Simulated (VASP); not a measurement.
# CeMg5 in VASP: single point with LDA

Aim: the single point of CeMg5 with LDA.

Program: VASP 6.6.1. These are calculated values, not measurements. Logs are shortened: lines on timing, memory, paths and dates and some standing lists are left out, and cuts for length are marked.

## Step 1: The cell of the first run

The typed cell holds 6 atoms: a = 5.493 Å, b = 5.493 Å, c = 4.279 Å, α = 90.00°, β = 90.00°, γ = 120.00°.

## Step 2: Single point, LDA

Contents of POSCAR:

```
CeMg5
1.0
    5.4931610000      0.0000000000      0.0000000000
   -2.7465800000      4.7572210000      0.0000000000
    0.0000000000      0.0000000000      4.2790250000
Ce Mg
1 5
Direct
    0.0000000000      0.0000000000      0.0000000000
    0.3333000000      0.6667000000      0.0000000000
    0.6666000000      0.3333000000      0.0000000000
    0.5000000000      0.0000000000      0.5000000000
    0.5000000000      0.5000000000      0.5000000000
    0.0000000000      0.5000000000      0.5000000000
```

Contents of INCAR.step1:

```
ALGO = Normal ; EDIFF = 1E-6
ENCUT = 520 ; GGA_COMPAT = False
ISIF = 2 ; ISMEAR = -1
LASPH = True ; LCHARG = True
LMAXMIX = 6 ; LORBIT = 11
LREAL = False ; LWAVE = False
NBANDS = 20 ; NEDOS = 2001
NELM = 200 ; PREC = Accurate
SIGMA = 0.0172
```

Contents of KPOINTS.step1:

```
k-points
0
Gamma
  5 5 6
```

Contents of INCAR.step2:

```
ALGO = Normal ; EDIFF = 1E-6
ENCUT = 520 ; GGA_COMPAT = False
ICHARG = 11 ; ISIF = 2
ISMEAR = -5 ; LASPH = True
LCHARG = False ; LMAXMIX = 6
LORBIT = 10 ; LREAL = False
LWAVE = False ; NEDOS = 1001
NELM = 200 ; PREC = Accurate
SIGMA = 0.0172
```

Contents of KPOINTS.step2:

```
k-points
0
Gamma
  8 8 9
```

Potentials or basis: VASP PAW LDA potentials, release 64 (Ce, Mg).

Launch:

```sh
> cat potpaw_LDA.64/Ce/POTCAR potpaw_LDA.64/Mg/POTCAR > POTCAR
> cp INCAR.step1 INCAR
> cp KPOINTS.step1 KPOINTS
> mpirun -np 1 vasp_std > vasp.out
> cp INCAR.step2 INCAR
> cp KPOINTS.step2 KPOINTS
> mpirun -np 1 vasp_std > vasp.out
```

OUTCAR:

```text
EDIFF = 1E-6
   ENCUT = 520
   ICHARG = 11
   ISIF = 2
   ISMEAR = -5
   LASPH = True
   LORBIT = 10
   LREAL = False
   NELM = 200
   PREC = Accurate

 ion  position               nearest neighbor table
   1  0.000  0.000  0.000-   2 3.17   3 3.17   3 3.17   2 3.17   2 3.17   3 3.17
   2  0.333  0.667  0.000-   6 2.66   6 2.66   4 2.66   4 2.66   5 2.66   5 2.66   1 3.17   3 3.17
                             3 3.17   1 3.17   3 3.17   1 3.17
   3  0.667  0.333  0.000-   5 2.66   5 2.66   4 2.66   4 2.66   6 2.66   6 2.66   1 3.17   2 3.17
                             1 3.17   2 3.17   2 3.17   1 3.17
   4  0.500  0.000  0.500-   3 2.66   3 2.66   2 2.66   2 2.66   5 2.75   5 2.75   6 2.75   6 2.75

   5  0.500  0.500  0.500-   3 2.66   3 2.66   2 2.66   2 2.66   6 2.75   6 2.75   4 2.75   4 2.75

   6  0.000  0.500  0.500-   2 2.66   2 2.66   3 2.66   3 2.66   5 2.75   5 2.75   4 2.75   4 2.75

  LATTYP: Found a hexagonal cell.
 ALAT       =     5.4931610000
 C/A-ratio  =     0.7789731632

  Lattice vectors:

 A1 = (   5.4931610000,   0.0000000000,   0.0000000000)
 A2 = (  -2.7465800000,   4.7572210000,   0.0000000000)
 A3 = (   0.0000000000,   0.0000000000,   4.2790250000)

Analysis of symmetry for initial positions (statically):
=====================================================================
 Subroutine PRICEL returns:
 Original cell was already a primitive cell.

 Routine SETGRP: Setting up the symmetry group for a
 hexagonal supercell.

 Subroutine GETGRP returns: Found  4 space group operations
 (whereof  4 operations were pure point group operations)
 out of a pool of 24 trial point group operations.

The static configuration has the point symmetry C_2v.

Analysis of symmetry for dynamics (positions and initial velocities):
=====================================================================
 Subroutine PRICEL returns:
 Original cell was already a primitive cell.

 Routine SETGRP: Setting up the symmetry group for a
 hexagonal supercell.

 Subroutine GETGRP returns: Found  4 space group operations
 (whereof  4 operations were pure point group operations)
 out of a pool of 24 trial point group operations.

The dynamic configuration has the point symmetry C_2v.

 Subroutine INISYM returns: Found  4 space group operations
 (whereof  4 operations are pure point group operations),
 and found     1 'primitive' translations

----------------------------------------------------------------------------------------

                                     Primitive cell

  volume of cell :     111.8203

  direct lattice vectors                    reciprocal lattice vectors
     5.493161000  0.000000000  0.000000000     0.182044546  0.105103359  0.000000000
    -2.746580000  4.757221000  0.000000000     0.000000000  0.210206757  0.000000000
     0.000000000  0.000000000  4.279025000     0.000000000  0.000000000  0.233698097

  length of vectors
     5.493161000  5.493164237  4.279025000     0.210206881  0.210206757  0.233698097

  position of ions in fractional coordinates (direct lattice)
     0.000000000  0.000000000  0.000000000
     0.333300000  0.666700000  0.000000000
     0.666600000  0.333300000  0.000000000
     0.500000000  0.000000000  0.500000000
     0.500000000  0.500000000  0.500000000
     0.000000000  0.500000000  0.500000000

  ion indices of the primitive-cell ions
   primitive index   ion index
                 1           1
                 2           2
                 3           3
                 4           4
                 5           5
                 6           6

----------------------------------------------------------------------------------------

 KPOINTS: k-points

Automatic generation of k-mesh.
 Grid dimensions read from file:
 generate k-points for:    8    8    9

 Generating k-lattice:

  Cartesian coordinates                     Fractional coordinates (reciprocal lattice)
     0.022755568  0.013137920  0.000000000     0.125000000  0.000000000  0.000000000
     0.000000000  0.026275845  0.000000000     0.000000000  0.125000000  0.000000000
     0.000000000  0.000000000  0.025966455     0.000000000  0.000000000  0.111111111

  Length of vectors
     0.026275860  0.026275845  0.025966455

  Shift w.r.t. Gamma in fractional coordinates (k-lattice)
     0.000000000  0.000000000  0.000000000

 TETIRR: Found   1412 inequivalent tetrahedra from     3456

 Subroutine IBZKPT returns following result:
 ===========================================

 Found    105 irreducible k-points:

 Following reciprocal coordinates:
            Coordinates               Weight
  0.000000  0.000000  0.000000      1.000000
  0.125000  0.000000  0.000000      4.000000
  0.000000  0.125000  0.000000      2.000000
  0.250000  0.000000  0.000000      4.000000
  0.000000  0.250000  0.000000      2.000000
  0.375000  0.000000  0.000000      4.000000
[... 16 lines left out ...]
  0.125000  0.000000  0.111111      8.000000
  0.000000  0.125000  0.111111      4.000000
 [... further k-points ...]
   k-points           NKPTS =    105   k-points in BZ     NKDIM =    105   number of bands    NBANDS=     15
   number of dos      NEDOS =   1001   number of ions     NIONS =      6
   total plane-waves  NPLWV =  56448
   dimension x,y,z NGX =    42 NGY =   42 NGZ =   32
   dimension x,y,z NGXF=    84 NGYF=   84 NGZF=   64
   ions per type =               1   5
   NGX,Y,Z   is equivalent  to a cutoff of  12.71, 12.71, 12.43 a.u.
   NGXF,Y,Z  is equivalent  to a cutoff of  25.42, 25.42, 24.86 a.u.
 SYSTEM =  unknown system
   PREC   = accura    normal or accurate (medium, high low for compatibility)
   ISTART =      0    job   : 0-new  1-cont  2-samecut
   ICHARG =     11    charge: 1-file 2-atom 10-const
   ISPIN  =      1    spin polarized calculation?
   LNONCOLLINEAR =      F non collinear calculations
   LSORBIT =      F    spin-orbit coupling
   LASPH  =      T    aspherical Exc in radial PAW
   ENCUT  =  520.0 eV  38.22 Ry    6.18 a.u.  10.21 10.21  7.96*2*pi/ulx,y,z
   NELM   =    200;   NELMIN=  2; NELMDL=  0     # of ELM steps
   EDIFF  = 0.1E-05   stopping-criterion for ELM
   LREAL  =      F    real-space projection
[... 7 lines left out ...]
   TEBEG  =    0.0;   TEEND  =   0.0 temperature during run
   PSTRESS=    0.0 pullay stress
   NELECT =      22.0000    total number of electrons
   NUPDOWN=      -1.0000    fix difference up-down
   EMIN   =  10.00;   EMAX   =-10.00  energy-range for DOS
   EFERMI =   0.00;   METHOD = LEGACY
   ISMEAR =    -5;   SIGMA  =   0.02  broadening in eV -4-tet -1-fermi 0-gaus
   EFERMI_NEDOS =   21; number of points for ismear=-14 and -15
   IALGO  =     38    algorithm
   IMIX   =      4    mixing-type and parameters
     AMIX     =   0.40;   BMIX     =  1.00
     AMIX_MAG =   1.60;   BMIX_MAG =  1.00
  volume/ion in A,a.u.               =      18.64       125.77
  Fermi-wavevector in a.u.,A,eV,Ry     =   0.952158  1.799317 12.335101  0.906604
  Thomas-Fermi vector in A             =   2.080695
   LORBIT       =     10    0 simple, 1 ext, 2 COOP (PROOUT), +10 PAW based schemes
   GGA     = CA    functional components
   LHFCALC =     F    Hartree Fock is set to
   AEXX    =    0.0000 exact exchange contribution
   IVDW    =     0    specifies the selected vdW correction
   LEPSILON=     F    determine dielectric tensor
   LRPA    =     F    only Hartree local field effects (RPA)
 non-spin polarized calculation
 Fermi weights with tetrahedron method with Bloechl corrections
  energy-cutoff  :      520.00
  volume of cell :      111.82
 maximum number of plane-waves:      3026
 NGX is ok and might be reduce to    42

 number of electron      21.9999999 magnetization

 Free energy of the ion-electron system (eV)
  ---------------------------------------------------
  ext. energy  EPLUGINS =         0.00000000
  ---------------------------------------------------
  free energy    TOTEN  =       -13.91851050 eV

  energy without entropy =      -13.91851050  energy(sigma->0) =      -13.91851050

 E-fermi :   5.1551     XC(G=0): -10.1083

 val. band max:        5.1818976763   @ k =   0.5000   0.0000   0.0000
 cond. band min:       5.1317295671   @ k =   0.3750   0.2500   0.0000
 fundamental gap:     -0.0501681092
 Fermi energy:         5.1551402021

 k-point     1 :       0.0000    0.0000    0.0000
  band No.  band energies     occupation
      1     -29.2689      2.00000
      2     -12.2450      2.00000
      3     -12.2449      2.00000
      4     -11.9634      2.00000
      5      -2.2838      2.00000
      6       2.6138      2.00000
      7       2.6141      2.00000
      8       2.6829      2.00000
      9       4.1221      2.00000
     10       4.7025      2.00000
     11       5.1504      2.00000
     12       5.1504      2.00000
     13       5.3664      0.00000
     14       5.3665      0.00000
     15       5.4104      0.00000

 k-point     2 :       0.1250    0.0000    0.0000
  band No.  band energies     occupation
      1     -29.2687      2.00000
      2     -12.2518      2.00000
      3     -12.2464      2.00000
      4     -11.9630      2.00000
      5      -2.1590      2.00000
      6       1.7251      2.00000
      7       2.6903      2.00000
      8       3.6466      2.00000
      9       4.1247      2.00000
     10       4.6911      2.00000
     11       4.9711      2.00000
     12       5.1475      1.55775
     13       5.3568      0.00000
     14       5.3720      0.00000
     15       5.4101      0.00000

 k-point     3 :       0.0000    0.1250    0.0000
  band No.  band energies     occupation
      1     -29.2687      2.00000
      2     -12.2518      2.00000
      3     -12.2464      2.00000
      4     -11.9630      2.00000
      5      -2.1590      2.00000
      6       1.7249      2.00000
      7       2.6906      2.00000
      8       3.6465      2.00000
      9       4.1246      2.00000
     10       4.6911      2.00000
     11       4.9712      2.00000
     12       5.1475      1.56072
     13       5.3568      0.00000
     14       5.3720      0.00000
     15       5.4105      0.00000
[... 343 lines left out ...]
 k-point    23 :       0.1250    0.0000    0.1111
  band No.  band energies     occupation
      1     -29.2676      2.00000
      2     -12.2490      2.00000
      3     -12.2436      2.00000
      4     -11.9879      2.00000
      5      -2.0490      2.00000
      6       1.8111      2.00000
      7       2.7635      2.00000
      8       3.5419      2.00000
      9       3.7071      2.00000
     10       4.5794      2.00000
     11       5.0447      2.00000
     12       5.1550      0.75191
     13       5.3338      0.00000
     14       5.3573      0.00000
     15       5.4123      0.00000

 k-point    24 :       0.0000    0.1250    0.1111
  band No.  band energies     occupation
      1     -29.2676      2.00000
      2     -12.2489      2.00000
      3     -12.2436      2.00000
      4     -11.9879      2.00000
      5      -2.0490      2.00000
      6       1.8110      2.00000
      7       2.7637      2.00000
      8       3.5419      2.00000
      9       3.7071      2.00000
     10       4.5795      2.00000
     11       5.0447      2.00000
     12       5.1550      0.77013
     13       5.3339      0.00000
     14       5.3574      0.00000
     15       5.4123      0.00000

 [... further k-points ...]

------------------------ aborting loop because EDIFF is reached ----------------------------------------

  FORCE on cell =-STRESS in cart. coord.  units (eV):
  Direction    XX          YY          ZZ          XY          YZ          ZX
  --------------------------------------------------------------------------------------
  -------------------------------------------------------------------------------------
  Total       11.2325934     11.2391870     17.2438635      0.0000012      0.0000000      0.0000000
  in kB      160.9422769    161.0367519    247.0726533      0.0000169      0.0000000      0.0000000
  external PRESSURE =     189.6838940 kB  Pullay stress =       0.0000000 kB

 VOLUME and BASIS-vectors are now :
 -----------------------------------------------------------------------------
  energy-cutoff  :      520.00
  volume of cell :      111.82
      direct lattice vectors                 reciprocal lattice vectors
     5.493161000  0.000000000  0.000000000     0.182044546  0.105103359  0.000000000
    -2.746580000  4.757221000  0.000000000     0.000000000  0.210206757  0.000000000
     0.000000000  0.000000000  4.279025000     0.000000000  0.000000000  0.233698097

 POSITION                                       TOTAL-FORCE (eV/Angst)
 -----------------------------------------------------------------------------------
      0.00000      0.00000      0.00000        -0.001240      0.000000      0.000000
     -0.00027      3.17164      0.00000         0.001263     -0.000739      0.000000
      2.74631      1.58558      0.00000         0.001263      0.000739      0.000000
      2.74658      0.00000      2.13951         0.000205      0.000000      0.000000
      1.37329      2.37861      2.13951        -0.000745      0.000549      0.000000
     -1.37329      2.37861      2.13951        -0.000745     -0.000549      0.000000
 -----------------------------------------------------------------------------------
    total drift:                                0.000015     -0.000000     -0.000000

  FREE ENERGIE OF THE ION-ELECTRON SYSTEM (eV)
  ---------------------------------------------------
  free  energy   TOTEN  =       -13.9185104970 eV

  energy  without entropy=      -13.9185104970  energy(sigma->0) =      -13.91851050

 total charge

# of ion       s       p       d       f       tot
--------------------------------------------------
    1        2.051   5.652   0.968   1.029   9.700
    2        0.271   0.215   0.023   0.000   0.509
    3        0.271   0.215   0.023   0.000   0.509
    4        0.257   0.226   0.020   0.000   0.503
    5        0.257   0.226   0.020   0.000   0.503
    6        0.257   0.226   0.020   0.000   0.503
--------------------------------------------------
tot          3.365   6.759   1.073   1.029  12.226
```

Wall time 8.5 min (1 thread of Intel Xeon (Emerald Rapids), shared host); peak memory 0.36 GiB.

What came out:

```
Valence electrons inside the program's atomic spheres : Ce 9.70; Mg 0.51, 0.50 (each value once)
```

Caveat: spin-orbit coupling is left out, which moves the levels of the heavy elements; semilocal functionals describe open f shells poorly, which spoils levels, moments and volumes. Spin polarisation is off, so any magnetic state and its effect on volume and gap are missing.
